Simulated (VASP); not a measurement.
**Hf3Ti2N5: single point with PBE**

Crystal: Hf3Ti2N5.

```
CELL_PARAMETERS angstrom
1.57595 0.90988 12.72753
-1.57595 0.90988 12.72753
0.00000 -1.81975 12.72753
ATOMIC_POSITIONS crystal
Hf 0.70215 0.70215 0.70215
Hf 0.29785 0.29785 0.29785
Hf 0.50000 0.50000 0.50000
Ti 0.10044 0.10044 0.10044
Ti 0.89956 0.89956 0.89956
N 0.40243 0.40243 0.40243
N 0.00000 0.00000 0.00000
N 0.59757 0.59757 0.59757
N 0.20065 0.20065 0.20065
N 0.79935 0.79935 0.79935
```

```
Program                : VASP 6.6.1
Task                   : single point
Functional             : PBE
Potentials or basis    : VASP PAW PBE potentials, release 64 (Hf_pv, Ti_sv, N)
Cutoff                 : 520 eV
k mesh                 : 6 × 6 × 6
Occupations            : gaussian, width 0.1 eV
Spin                   : collinear spin
Starting moments       : [0.0, 0.0, 0.0, 1.0, 1.0, 0.0, 0.0, 0.0, 0.0, 0.0] μB
Dipole correction      : no
Further INCAR settings : ALGO = Normal; EDIFF = 1e-07; NBANDS = 54
```

```json
{"Pressure": "-1.5 GPa", "Largest force": "0.242 eV/Å", "Net moment": "0.00 μB per cell", "Valence electrons inside the program's atomic spheres": "Hf 8.65, 8.66 (each value once); Ti 10.29; N 3.73, 3.75 (each value once)"}
```

Forces on the atoms (eV/Å):
```
Hf   0.000  0.000  0.128
Hf   0.000  0.000 -0.128
Hf   0.000  0.000  0.000
Ti   0.000  0.000 -0.100
Ti   0.000  0.000  0.100
N    0.000  0.000 -0.196
N    0.000  0.000  0.000
N    0.000  0.000  0.196
N    0.000  0.000 -0.242
N    0.000  0.000  0.242
```

Stress tensor (GPa, compression positive):
```
-1.77  0.00  0.00
 0.00 -1.77  0.00
 0.00  0.00 -0.90
```

Levels at points of the mesh, in eV from the Fermi level:
Spin up:
```tsv
k point	band 37	band 38	band 39	band 40	band 41	band 42
(0.00, 0.00, 0.00)	-2.63	-0.60	-0.60	-0.43	-0.04	-0.04
(0.50, 0.00, 0.00)	-3.84	-2.46	-2.44	0.19	0.34	1.45
(0.50, 0.50, 0.00)	-3.52	-3.44	-1.35	-1.04	1.45	1.48
(0.50, 0.50, 0.50)	-3.21	-0.43	-0.43	-0.29	-0.29	-0.21
```
Spin down:
| k point | band 36 | band 37 | band 38 | band 39 | band 40 | band 41 | band 42 | band 43 |
| --- | --- | --- | --- | --- | --- | --- | --- | --- |
| (0.00, 0.00, 0.00) | -2.71 | -2.63 | -0.60 | -0.60 | -0.43 | -0.04 | -0.04 | 0.02 |
| (0.50, 0.00, 0.00) | -3.88 | -3.84 | -2.46 | -2.44 | 0.19 | 0.34 | 1.45 | 1.49 |
| (0.50, 0.50, 0.00) | -3.58 | -3.52 | -3.44 | -1.35 | -1.04 | 1.45 | 1.48 | 1.49 |
| (0.50, 0.50, 0.50) | -3.21 | -3.21 | -0.43 | -0.43 | -0.29 | -0.29 | -0.21 | -0.20 |

Run time: 110 min on 1 thread of Intel(R) Xeon(R) 6975P-C (Granite Rapids), with other jobs on the host, peak memory 2.3 GiB.

Caveat: the k points lie up to 0.38 Å⁻¹ apart; spin-orbit coupling is left out, which moves the levels of the heavy elements.
